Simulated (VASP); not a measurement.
# Fe (Im-3m) in VASP: a series of runs

Runs on Fe. Level: r2SCAN. Tasks: single point.

Program: VASP 6.6.1. These are calculated values, not measurements. Logs are shortened: lines on timing, memory, paths and dates and some standing lists are left out, and cuts for length are marked.

### Step 1. The cell of the first run

Symmetry: Im-3m, No. 229, cubic system. The conventional cell has a = 2.587 Å, b = 2.587 Å, c = 2.587 Å, α = 90.00°, β = 90.00°, γ = 90.00°. Within 3.0 Å of Fe (site symmetry m-3m) lie 14 Fe at 2.24 to 2.59 Å.

### Step 2. Single point, r2SCAN (8.65 Å³/atom)

The input, POSCAR:

```
Fe
1.0
   -1.2933334099      1.2933334099      1.2933334099
    1.2933334099     -1.2933334099      1.2933334099
    1.2933334099      1.2933334099     -1.2933334099
Fe
1
Direct
    0.0000000000      0.0000000000      0.0000000000
```

The input, INCAR.step1:

```
SYSTEM = Fe
PREC = Accurate
ENCUT = 660
ISMEAR = -1
SIGMA = 0.05
LREAL = .FALSE.
LASPH = .TRUE.
NELM = 120
NBANDS = 10
GGA = PE
ALGO = Normal
EDIFF = 1E-5
LWAVE = .TRUE.
LCHARG = .FALSE.
GGA_COMPAT = .FALSE.
```

The input, INCAR.step2:

```
SYSTEM = Fe
PREC = Accurate
ENCUT = 660
EDIFF = 1E-6
ISMEAR = -1
SIGMA = 0.05
LREAL = .FALSE.
LASPH = .TRUE.
NELM = 120
ALGO = Normal
ISIF = 2
LWAVE = .FALSE.
LCHARG = .FALSE.
METAGGA = R2SCAN
LMIXTAU = .TRUE.
NBANDS = 10
ISTART = 1
GGA_COMPAT = .FALSE.
```

The input, KPOINTS:

```
Automatic mesh
0
G
  14 14 14
  0 0 0
```

Potentials or basis: VASP PAW PBE potentials, release 64 (Fe).

Run with:

```sh
$ cat potpaw_PBE.64/Fe/POTCAR > POTCAR
$ cp INCAR.step1 INCAR
$ mpirun -np 1 vasp_std > vasp.out
$ cp INCAR.step2 INCAR
$ mpirun -np 1 vasp_std > vasp.out
```

OUTCAR:

```text
SYSTEM = Fe
   PREC = Accurate
   ENCUT = 660
   EDIFF = 1E-6
   ISMEAR = -1
   LREAL = .FALSE.
   LASPH = .TRUE.
   NELM = 120
   ISIF = 2
   METAGGA = R2SCAN
   ISTART = 1

 ion  position               nearest neighbor table
   1  0.000  0.000  0.000-

  LATTYP: Found a body centered cubic cell.
 ALAT       =     2.5866668198

  Lattice vectors:

 A1 = (  -1.2933334099,   1.2933334099,   1.2933334099)
 A2 = (   1.2933334099,  -1.2933334099,   1.2933334099)
 A3 = (   1.2933334099,   1.2933334099,  -1.2933334099)

Analysis of symmetry for initial positions (statically):
=====================================================================
 Subroutine PRICEL returns:
 Original cell was already a primitive cell.

 Routine SETGRP: Setting up the symmetry group for a
 body centered cubic supercell.

 Subroutine GETGRP returns: Found 48 space group operations
 (whereof 48 operations were pure point group operations)
 out of a pool of 48 trial point group operations.

The static configuration has the point symmetry O_h .

Analysis of symmetry for dynamics (positions and initial velocities):
=====================================================================
 Subroutine PRICEL returns:
 Original cell was already a primitive cell.

 Routine SETGRP: Setting up the symmetry group for a
 body centered cubic supercell.

 Subroutine GETGRP returns: Found 48 space group operations
 (whereof 48 operations were pure point group operations)
 out of a pool of 48 trial point group operations.

The dynamic configuration has the point symmetry O_h .

 Subroutine INISYM returns: Found 48 space group operations
 (whereof 48 operations are pure point group operations),
 and found     1 'primitive' translations

----------------------------------------------------------------------------------------

                                     Primitive cell

  volume of cell :       8.6535

  direct lattice vectors                    reciprocal lattice vectors
    -1.293333410  1.293333410  1.293333410     0.000000000  0.386597915  0.386597915
     1.293333410 -1.293333410  1.293333410     0.386597915  0.000000000  0.386597915
     1.293333410  1.293333410 -1.293333410     0.386597915  0.386597915  0.000000000

  length of vectors
     2.240119177  2.240119177  2.240119177     0.546732015  0.546732015  0.546732015

  position of ions in fractional coordinates (direct lattice)
     0.000000000  0.000000000  0.000000000

  ion indices of the primitive-cell ions
   primitive index   ion index
                 1           1

----------------------------------------------------------------------------------------

 KPOINTS: Automatic mesh

Automatic generation of k-mesh.
 Grid dimensions read from file:
 generate k-points for:   14   14   14

 Generating k-lattice:

  Cartesian coordinates                     Fractional coordinates (reciprocal lattice)
     0.000000000  0.027614137  0.027614137     0.071428571  0.000000000  0.000000000
     0.027614137  0.000000000  0.027614137     0.000000000  0.071428571  0.000000000
     0.027614137  0.027614137  0.000000000     0.000000000  0.000000000  0.071428571

  Length of vectors
     0.039052287  0.039052287  0.039052287

  Shift w.r.t. Gamma in fractional coordinates (k-lattice)
     0.000000000  0.000000000  0.000000000

 Subroutine IBZKPT returns following result:
 ===========================================

 Found    104 irreducible k-points:

 Following reciprocal coordinates:
            Coordinates               Weight
  0.000000  0.000000  0.000000      1.000000
  0.071429  0.000000  0.000000     12.000000
  0.142857  0.000000  0.000000     12.000000
  0.214286  0.000000  0.000000     12.000000
  0.285714  0.000000  0.000000     12.000000
  0.357143  0.000000  0.000000     12.000000
[... 16 lines left out ...]
  0.285714  0.285714  0.000000     24.000000
  0.357143  0.285714  0.000000     24.000000
 [... further k-points ...]
   k-points           NKPTS =    104   k-points in BZ     NKDIM =    104   number of bands    NBANDS=     10
   number of dos      NEDOS =    301   number of ions     NIONS =      1
   total plane-waves  NPLWV =   8000
   dimension x,y,z NGX =    20 NGY =   20 NGZ =   20
   dimension x,y,z NGXF=    40 NGYF=   40 NGZF=   40
   ions per type =               1
   NGX,Y,Z   is equivalent  to a cutoff of  14.84, 14.84, 14.84 a.u.
   NGXF,Y,Z  is equivalent  to a cutoff of  29.69, 29.69, 29.69 a.u.
 SYSTEM =  Fe
   PREC   = accura    normal or accurate (medium, high low for compatibility)
   ISTART =      1    job   : 0-new  1-cont  2-samecut
   ICHARG =      0    charge: 1-file 2-atom 10-const
   ISPIN  =      1    spin polarized calculation?
   LNONCOLLINEAR =      F non collinear calculations
   LSORBIT =      F    spin-orbit coupling
   LASPH  =      T    aspherical Exc in radial PAW
   ENCUT  =  660.0 eV  48.51 Ry    6.96 a.u.   4.69  4.69  4.69*2*pi/ulx,y,z
   NELM   =    120;   NELMIN=  2; NELMDL=  0     # of ELM steps
   EDIFF  = 0.1E-05   stopping-criterion for ELM
   LREAL  =      F    real-space projection
   EDIFFG = 0.1E-04   stopping-criterion for IOM
   NSW    =      0    number of steps for IOM
   IBRION =     -1    ionic relax: 0-MD 1-quasi-New 2-CG
   NFREE  =      0    steps in history (QN), initial steepest desc. (CG)
   ISIF   =      2    stress and relaxation
   ISYM   =      2    0-nonsym 1-usesym 2-fastsym
   POTIM  = 0.5000    time-step for ionic-motion
   TEBEG  =    0.0;   TEEND  =   0.0 temperature during run
   PSTRESS=    0.0 pullay stress
   NELECT =       8.0000    total number of electrons
   NUPDOWN=      -1.0000    fix difference up-down
   EMIN   =  10.00;   EMAX   =-10.00  energy-range for DOS
   EFERMI =   0.00;   METHOD = LEGACY
   ISMEAR =    -1;   SIGMA  =   0.05  broadening in eV -4-tet -1-fermi 0-gaus
   EFERMI_NEDOS =   21; number of points for ismear=-14 and -15
   IALGO  =     38    algorithm
   IMIX   =      4    mixing-type and parameters
     AMIX     =   0.40;   BMIX     =  1.00
     AMIX_MAG =   1.60;   BMIX_MAG =  1.00
  volume/ion in A,a.u.               =       8.65        58.40
  Fermi-wavevector in a.u.,A,eV,Ry     =   1.594805  3.013745 34.605111  2.543404
  Thomas-Fermi vector in A             =   2.692823
   LORBIT       =      0    0 simple, 1 ext, 2 COOP (PROOUT), +10 PAW based schemes
   METAGGA = R2SCAN    functional components
   LHFCALC =     F    Hartree Fock is set to
   AEXX    =    0.0000 exact exchange contribution
   IVDW    =     0    specifies the selected vdW correction
   LEPSILON=     F    determine dielectric tensor
   LRPA    =     F    only Hartree local field effects (RPA)
 non-spin polarized calculation
  energy-cutoff  :      660.00
  volume of cell :        8.65
 maximum number of plane-waves:       370
   NGX =  9   NGY =  9   NGZ =  9

 number of electron       8.0000003 magnetization

 Free energy of the ion-electron system (eV)
  ---------------------------------------------------
  ext. energy  EPLUGINS =         0.00000000
  ---------------------------------------------------
  free energy    TOTEN  =       -13.03070814 eV

  energy without entropy =      -13.01326330  energy(sigma->0) =      -13.02198572

 E-fermi :   9.0069     XC(G=0): -16.1708

 val. band max:        9.0064371901   @ k =   0.0714   0.0714   0.0000
 cond. band min:       9.0133899916   @ k =   0.4286   0.0714   0.0714
 fundamental gap:      0.0069528015
 Fermi energy:         9.0068872645

 k-point     1 :       0.0000    0.0000    0.0000
  band No.  band energies     occupation
      1      -1.6065      2.00000
      2       6.4875      2.00000
      3       6.4875      2.00000
      4       6.4875      2.00000
      5       8.9617      1.42342
      6       8.9617      1.42342
      7      37.8611      0.00000
      8      37.8611      0.00000
      9      37.8611      0.00000
     10      45.2768      0.00000

 k-point     2 :       0.0714    0.0000    0.0000
  band No.  band energies     occupation
      1      -1.3312      2.00000
      2       6.3894      2.00000
      3       6.4734      2.00000
      4       6.6656      2.00000
      5       8.8569      1.90504
      6       8.9698      1.35476
      7      36.6618      0.00000
      8      37.6107      0.00000
      9      37.8737      0.00000
     10      44.8293      0.00000

 k-point     3 :       0.1429    0.0000    0.0000
  band No.  band energies     occupation
      1      -0.5445      2.00000
      2       6.1203      2.00000
      3       6.3958      2.00000
      4       7.1782      2.00000
      5       8.6476      1.99849
      6       8.9981      1.08784
      7      34.0034      0.00000
      8      36.6533      0.00000
      9      37.9044      0.00000
     10      44.7210      0.00000

 k-point     4 :       0.2143    0.0000    0.0000
  band No.  band energies     occupation
      1       0.6082      2.00000
      2       5.7455      2.00000
      3       6.2486      2.00000
      4       7.9593      2.00000
      5       8.5460      1.99980
      6       9.0538      0.56243
      7      30.7257      0.00000
      8      35.0538      0.00000
      9      37.9399      0.00000
     10      41.9031      0.00000
[... 222 lines left out ...]
 k-point    22 :       0.3571    0.2143   -0.0000
  band No.  band energies     occupation
      1       3.6337      2.00000
      2       4.8425      2.00000
      3       6.2000      2.00000
      4       8.8766      1.86240
      5       9.5631      0.00003
      6      14.7088      0.00000
      7      20.3911      0.00000
      8      25.1339      0.00000
      9      33.6535      0.00000
     10      41.0006      0.00000

 k-point    23 :       0.2857    0.2857    0.0000
  band No.  band energies     occupation
      1       4.0571      2.00000
      2       4.8273      2.00000
      3       5.6876      2.00000
      4       8.9125      1.73707
      5       9.4601      0.00023
      6      15.2672      0.00000
      7      21.1850      0.00000
      8      23.4691      0.00000
      9      33.7037      0.00000
     10      41.6937      0.00000

 k-point    24 :       0.3571    0.2857    0.0000
  band No.  band energies     occupation
      1       4.1347      2.00000
      2       4.9512      2.00000
      3       5.5282      2.00000
      4       9.0725      0.42421
      5       9.3763      0.00124
      6      16.9965      0.00000
      7      19.4409      0.00000
      8      22.8827      0.00000
      9      33.5392      0.00000
     10      42.3164      0.00000

 [... further k-points ...]

------------------------ aborting loop because EDIFF is reached ----------------------------------------

  FORCE on cell =-STRESS in cart. coord.  units (eV):
  Direction    XX          YY          ZZ          XY          YZ          ZX
  --------------------------------------------------------------------------------------
  -------------------------------------------------------------------------------------
  Total        3.7393639      3.7393639      3.7393639      0.0000000      0.0000000     -0.0000000
  in kB      692.3358687    692.3358687    692.3358687      0.0000000      0.0000000     -0.0000000
  external PRESSURE =     692.3358687 kB  Pullay stress =       0.0000000 kB

 VOLUME and BASIS-vectors are now :
 -----------------------------------------------------------------------------
  energy-cutoff  :      660.00
  volume of cell :        8.65
      direct lattice vectors                 reciprocal lattice vectors
    -1.293333410  1.293333410  1.293333410     0.000000000  0.386597915  0.386597915
     1.293333410 -1.293333410  1.293333410     0.386597915  0.000000000  0.386597915
     1.293333410  1.293333410 -1.293333410     0.386597915  0.386597915  0.000000000

 POSITION                                       TOTAL-FORCE (eV/Angst)
 -----------------------------------------------------------------------------------
      0.00000      0.00000      0.00000        -0.000000     -0.000000     -0.000000
 -----------------------------------------------------------------------------------
    total drift:                                0.000000     -0.000000      0.000000

  FREE ENERGIE OF THE ION-ELECTRON SYSTEM (eV)
  ---------------------------------------------------
  free  energy   TOTEN  =       -13.0307081426 eV

  energy  without entropy=      -13.0132632998  energy(sigma->0) =      -13.02198572
```

It took 46 s on 1 thread of Intel Xeon (Emerald Rapids), shared host; peak memory 0.14 GiB.

Results:

| Item | Value |
| --- | --- |
| Free energy | -13.0307 eV |
| Pressure | 69.2 GPa |
| Band gap on the k mesh | zero (bands 4 and 5 overlap by 2.66 eV) |

Levels at points of the mesh, in eV from the Fermi level:
```tsv
k point	band 1	band 2	band 3	band 4	band 5	band 6	band 7	band 8
(0.00, 0.00, 0.00)	-10.61	-2.52	-2.52	-2.52	-0.05	-0.05	28.85	28.85
(0.50, 0.00, 0.00)	-6.55	-4.32	-0.07	0.34	0.46	1.75	11.00	21.60
(0.50, 0.50, 0.50)	-6.44	-6.44	1.31	1.31	1.31	12.78	12.78	12.78
```

Caveat: the cell stands under pressure; the PAW data sets were made with another functional, which shifts forces and pressure a little; the run has no spin polarisation. Spin polarisation is off, so any magnetic state and its effect on volume and gap are missing.

### Step 3. Single point, r2SCAN (14.18 Å³/atom)

This run uses another cell than the first one, of 14.18 Å³/atom.

The input, POSCAR:

```
Fe
1.0
   -1.5248495650      1.5248495650      1.5248495650
    1.5248495650     -1.5248495650      1.5248495650
    1.5248495650      1.5248495650     -1.5248495650
Fe
1
Direct
    0.0000000000      0.0000000000      0.0000000000
```

The input, INCAR.step1:

```
ALGO = Normal
EDIFF = 1E-5
ENCUT = 660
GGA = PE
GGA_COMPAT = F
ISMEAR = -1
LASPH = T
LCHARG = F
LREAL = F
LWAVE = T
NBANDS = 10
NELM = 120
PREC = Accurate
SIGMA = 0.05
```

The input, INCAR.step2:

```
ALGO = Normal
EDIFF = 1E-6
ENCUT = 660
GGA_COMPAT = F
ISIF = 2
ISMEAR = -1
ISTART = 1
LASPH = T
LCHARG = T
LELF = T
LMIXTAU = T
LREAL = F
LVHAR = T
LWAVE = F
METAGGA = R2SCAN
NBANDS = 10
NELM = 120
PREC = Accurate
SIGMA = 0.05
```

The input, KPOINTS:

```
k-points
0
Gamma
  14 14 14
```

Potentials or basis: VASP PAW PBE potentials, release 64 (Fe).

Run with:

```sh
$ cat potpaw_PBE.64/Fe/POTCAR > POTCAR
$ cp INCAR.step1 INCAR
$ mpirun -np 1 vasp_std > vasp.out
$ cp INCAR.step2 INCAR
$ mpirun -np 1 vasp_std > vasp.out
```

OUTCAR:

```text
EDIFF = 1E-6
   ENCUT = 660
   ISIF = 2
   ISMEAR = -1
   ISTART = 1
   LASPH = T
   LREAL = F
   METAGGA = R2SCAN
   NELM = 120
   PREC = Accurate

 ion  position               nearest neighbor table
   1  0.000  0.000  0.000-

  LATTYP: Found a body centered cubic cell.
 ALAT       =     3.0496991300

  Lattice vectors:

 A1 = (  -1.5248495650,   1.5248495650,   1.5248495650)
 A2 = (   1.5248495650,  -1.5248495650,   1.5248495650)
 A3 = (   1.5248495650,   1.5248495650,  -1.5248495650)

Analysis of symmetry for initial positions (statically):
=====================================================================
 Subroutine PRICEL returns:
 Original cell was already a primitive cell.

 Routine SETGRP: Setting up the symmetry group for a
 body centered cubic supercell.

 Subroutine GETGRP returns: Found 48 space group operations
 (whereof 48 operations were pure point group operations)
 out of a pool of 48 trial point group operations.

The static configuration has the point symmetry O_h .
[... 162 lines left out ...]
 cond. band min:       3.7292164663   @ k =  -0.4286  -0.4286   0.2143
 fundamental gap:      0.0154494338
 Fermi energy:         3.7140633841

 k-point     1 :       0.0000    0.0000    0.0000
  band No.  band energies     occupation
      1      -3.9195      2.00000
      2       2.4048      2.00000
      3       2.4048      2.00000
      4       2.4048      2.00000
      5       3.7581      0.58570
      6       3.7581      0.58569
      7      27.4809      0.00000
      8      27.4809      0.00000
      9      27.4809      0.00000
     10      31.5259      0.00000
[... 287 lines left out ...]
 k-point    24 :       0.3571    0.2857    0.0000
  band No.  band energies     occupation
      1       1.1691      2.00000
      2       1.6352      2.00000
      3       1.8922      2.00000
      4       3.7422      0.72585
      5       3.8784      0.07207
      6       8.7867      0.00000
      7      10.3243      0.00000
      8      12.3904      0.00000
      9      20.9558      0.00000
     10      29.3234      0.00000

 [... further k-points ...]

------------------------ aborting loop because EDIFF is reached ----------------------------------------

  FORCE on cell =-STRESS in cart. coord.  units (eV):
  Direction    XX          YY          ZZ          XY          YZ          ZX
  --------------------------------------------------------------------------------------
  -------------------------------------------------------------------------------------
  Total       -4.0308618     -4.0308618     -4.0308618     -0.0000000     -0.0000000     -0.0000000
  in kB     -455.3732336   -455.3732336   -455.3732336     -0.0000000     -0.0000000     -0.0000000
  external PRESSURE =    -455.3732336 kB  Pullay stress =       0.0000000 kB

 VOLUME and BASIS-vectors are now :
 -----------------------------------------------------------------------------
  energy-cutoff  :      660.00
  volume of cell :       14.18
      direct lattice vectors                 reciprocal lattice vectors
    -1.524849565  1.524849565  1.524849565     0.000000000  0.327901199  0.327901199
     1.524849565 -1.524849565  1.524849565     0.327901199  0.000000000  0.327901199
     1.524849565  1.524849565 -1.524849565     0.327901199  0.327901199  0.000000000

 POSITION                                       TOTAL-FORCE (eV/Angst)
 -----------------------------------------------------------------------------------
      0.00000      0.00000      0.00000        -0.000000      0.000000      0.000000
 -----------------------------------------------------------------------------------
    total drift:                               -0.000000      0.000000      0.000000

  FREE ENERGIE OF THE ION-ELECTRON SYSTEM (eV)
  ---------------------------------------------------
  free  energy   TOTEN  =       -12.5301262011 eV

  energy  without entropy=      -12.4935949793  energy(sigma->0) =      -12.51186059
```

OUTCAR.step1:

```text
EDIFF = 1E-5
   ENCUT = 660
   GGA = PE
   ISMEAR = -1
   LASPH = T
   LREAL = F
[... 526 lines left out ...]

 POSITION                                       TOTAL-FORCE (eV/Angst)
 -----------------------------------------------------------------------------------
      0.00000      0.00000      0.00000        -0.000000      0.000000     -0.000000
 -----------------------------------------------------------------------------------
    total drift:                               -0.000000      0.000000      0.000000

  FREE ENERGIE OF THE ION-ELECTRON SYSTEM (eV)
  ---------------------------------------------------
  free  energy   TOTEN  =        -7.1654279079 eV

  energy  without entropy=       -7.1222968798  energy(sigma->0) =       -7.14386239
```

Run time: 47 s. Hardware: 1 thread of Intel Xeon 8481C, shared host; peak memory 0.16 GiB.

Results:

| Property | Result |
| --- | --- |
| Free energy | -12.5301 eV |
| Pressure | -45.5 GPa |
| Band gap on the k mesh | zero (bands 4 and 5 overlap by 1.21 eV) |

Levels at points of the mesh, in eV from the Fermi level:
```
           k point  band 1  band 2  band 3  band 4  band 5  band 6  band 7  band 8  band 9
(0.00, 0.00, 0.00)   -7.63   -1.31   -1.31   -1.31    0.04    0.04   23.77   23.77   23.77
(0.50, 0.00, 0.00)   -3.54   -2.17   -0.04    0.19    0.45    0.76    6.27   17.25   18.15
(0.50, 0.50, 0.50)   -3.06   -3.06    0.55    0.55    0.55    8.96    8.96    8.96   14.12
```

Caveat: the cell stands under tension; the PAW data sets were made with another functional, which shifts forces and pressure a little; the run has no spin polarisation. Spin polarisation is off, so any magnetic state and its effect on volume and gap are missing.

(Part 1 of 2 ends here.)

The gap in the log of VASP goes by the Fermi energy; the results here count the filled bands.